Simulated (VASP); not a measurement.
Runs of VASP 6.6.1 on CaO. The structure is that of space group Fm-3m (No. 225), or close to it. The cells are those of the table. 

| task | cell | gap on the mesh (eV) | pressure (GPa) |
| --- | --- | --- | --- |
| single point | a = 3.450 Å, angles 60.0°, 2 atoms | 3.64 | -2.6 |
| single point | a = 3.310 Å, angles 60.0°, 2 atoms | (b) | (a) |
| relaxation of cell and atoms | relaxed from a = 3.403 Å, angles 60.0°, 2 atoms | 3.64 | 0.0 |
| single point | a = 3.381 Å, angles 60.0°, 2 atoms | 3.63 | 3.9 |

Alike in all rows: level PBE; potentials or basis VASP PAW PBE potentials, release 64 (Ca_sv, O); no spin polarisation; k mesh 8 × 8 × 8; cutoff (eV) 600.

Question: Fill in the values left out.

Answer: (a) 12.9; (b) 3.60.

Caveats: the cell stands under pressure (at least some runs).

A k mesh can miss the band edges.

Wall times with 2 atoms in the input: PBE single point (3 runs), 14 to 18 s each; PBE cell relaxation, 28 s. They ran on one MPI rank of Intel Xeon (Emerald Rapids) or Intel Xeon 8481C. Each time covers all that its run computed. The hosts were shared with other jobs.
